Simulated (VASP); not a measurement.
Set up this calculation in VASP 6.6.1, as the native input.

- Task: relaxation of shape and atoms at fixed volume
- Functional: PBE
- Potentials or basis: VASP PAW PBE potentials, release 64 (In_d, Ga_d, N)
- Cutoff: 600 eV
- k mesh: 8 × 8 × 4
- Occupations: gaussian, width 0.02 eV
- Spin: no spin polarisation
- Dipole correction: no
- Further INCAR settings: ALGO = Normal; EDIFF = 1e-07; IBRION = 2; EDIFFG = -0.01; NSW = 50; ISIF = 4

The structure of InGa3N4 lies in POSCAR:

```
InGa3N4
1.0
    3.1546834397      0.0000000000      0.0000000000
    0.0000000000      3.1546834397      0.0000000000
    0.0000000000      0.0000000000      9.0169352083
In Ga N
1 3 4
Direct
    0.0000000000      0.0000000000      0.0000000000
    0.5000000000      0.5000000000      0.2645990233
    0.0000000000      0.0000000000      0.5000000000
    0.5000000000      0.5000000000      0.7354009767
    0.5000000000      0.0000000000      0.1481636475
    0.0000000000      0.5000000000      0.3823977838
    0.5000000000      0.0000000000      0.6176022162
    0.0000000000      0.5000000000      0.8518363525
```

These files were run (other wordings do the same):

INCAR

```
SYSTEM = InGa3N4
PREC = Accurate
ENCUT = 600
EDIFF = 1E-7
ISMEAR = 0
SIGMA = 0.02
LREAL = .False.
LASPH = .True.
NELM = 120
ALGO = Normal
ISIF = 4
LWAVE = .False.
LCHARG = .False.
GGA = PE
IBRION = 2
NSW = 50
EDIFFG = -0.01
GGA_COMPAT = .False.
NELMIN = 4
```

KPOINTS

```
Automatic mesh
0
Gamma
  8 8 4
  0 0 0
```

Potentials or basis: VASP PAW PBE potentials, release 64 (In_d, Ga_d, N).

Run with:

```sh
$ cat potpaw_PBE.64/In_d/POTCAR potpaw_PBE.64/Ga_d/POTCAR potpaw_PBE.64/N/POTCAR > POTCAR
$ mpirun -np 1 vasp_std > vasp.out
```

It gave:

The energy gained by relaxing is 0.0 meV/atom, the ionic steps are 6 and the pressure after relaxing is 26.6 GPa. The band gap on the k mesh is 1.33 eV.

Caveat: spin-orbit coupling is left out, which moves the levels of the heavy elements.

Wall time 24 min on 1 thread of Intel Xeon 8259CL (shared host), peak memory 0.36 GiB.
